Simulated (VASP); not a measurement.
Here is a VASP 6.6.1 calculation.

The input INCAR:

```
PREC = Accurate
ENCUT = 520
EDIFF = 1E-6
ISMEAR = 0
SIGMA = 0.1
LREAL = F
LASPH = T
NELM = 100
ALGO = Fast
ISIF = 2
LWAVE = F
LCHARG = T
GGA = PE
LELF = T
LVHAR = T
NBANDS = 24
```

Contents of KPOINTS:

```
regular mesh
0
Gamma
  18 18 18
```

File POSCAR:

```
Ta2Ga
1.0
   -1.7177663658      1.7177663658      4.3970774178
    1.7177663658     -1.7177663658      4.3970774178
    1.7177663658      1.7177663658     -4.3970774178
Ta Ga
2 1
Direct
    0.6654439239      0.6654439239      0.0000000000
    0.3345560761      0.3345560761      0.0000000000
    0.0000000000      0.0000000000      0.0000000000
```

Potentials or basis: VASP PAW PBE potentials, release 64 (Ta_pv, Ga_d).

Launch:

```sh
$ cat potpaw_PBE.64/Ta_pv/POTCAR potpaw_PBE.64/Ga_d/POTCAR > POTCAR
$ mpirun -np 1 vasp_std > vasp.out
```

(1) What does it give for the largest force?

(2) Estimate the band gap on the k mesh.

(3) Estimate the pressure.

## Answers

(1) 0.013 eV/Å.

(2) zero (an odd number of electrons rules out a gap without spin polarisation).

(3) 0.1 GPa.

Caveat: spin-orbit coupling is left out, which moves the levels of the heavy elements.

Cost: the PBE single point behind this (3 atoms in its input) needed 10 min of wall time on one MPI rank of Intel Xeon Platinum 8559C (Emerald Rapids). The host was shared, so the time is rough.
